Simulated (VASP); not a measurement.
Input of a VASP 6.6.1 run:

Contents of INCAR:

```
PREC = Accurate ; ENCUT = 1340
EDIFF = 1E-6 ; ISMEAR = 0
SIGMA = 0.05 ; LREAL = F
LASPH = T ; NELM = 200
ALGO = Normal ; ISIF = 2
LWAVE = F ; LCHARG = F
ISPIN = 2 ; MAGMOM = 3 0
LORBIT = 11 ; LMAXMIX = 4
LDAU = T ; LDAUTYPE = 1
LDAUL = 2 -1 ; LDAUU = 4 0
LDAUJ = 0.5 0 ; LDAUPRINT = 1
GGA = PS ; NBANDS = 22
GGA_COMPAT = F
```

The input KPOINTS:

```
Automatic mesh
0
Gamma
  9 9 9
```

POSCAR

```
CoO
1.0
   -1.5080004400      1.5080004400      2.1072503600
    1.5080004400     -1.5080004400      2.1072503600
    1.5080004400      1.5080004400     -2.1072503600
Co O
1 1
Direct
    0.0000000000      0.0000000000      0.0000000000
    0.5000000000      0.5000000000      0.0000000000
```

Potentials or basis: VASP PAW PBE potentials, release 64 (Co_sv, O_h).

Command:

```console
$ cat potpaw_PBE.64/Co_sv/POTCAR potpaw_PBE.64/O_h/POTCAR > POTCAR
$ mpirun -np 1 vasp_std > vasp.out
```

Q: Estimate the band gap on the k mesh.

A: Zero (filled and empty bands overlap).

Q: Estimate the pressure.

A: -6.7 GPa.

Q: Predict the net moment.

A: 3.00 μB per cell.

Q: What does it give for the site moments?

A: Co +2.69; O +0.19 μB.

Stress tensor (GPa, compression positive):
```
 -3.85   0.00   0.00
  0.00  -3.85   0.00
  0.00   0.00 -12.44
```

Caveat: the stress differs along the axes, from -12 to -4 GPa; the PAW data sets were made with another functional, which shifts forces and pressure a little; a cell with one magnetic atom can't hold antiferromagnetic order, which such compounds often take. The state reached can hang on the start; a lower one may exist.

Run time: the PBEsol+U single point behind this (2 atoms in its input) took 1.9 min (wall time) on one MPI rank of Intel Xeon 6975P-C (Granite Rapids). The host was shared, so the time is rough.
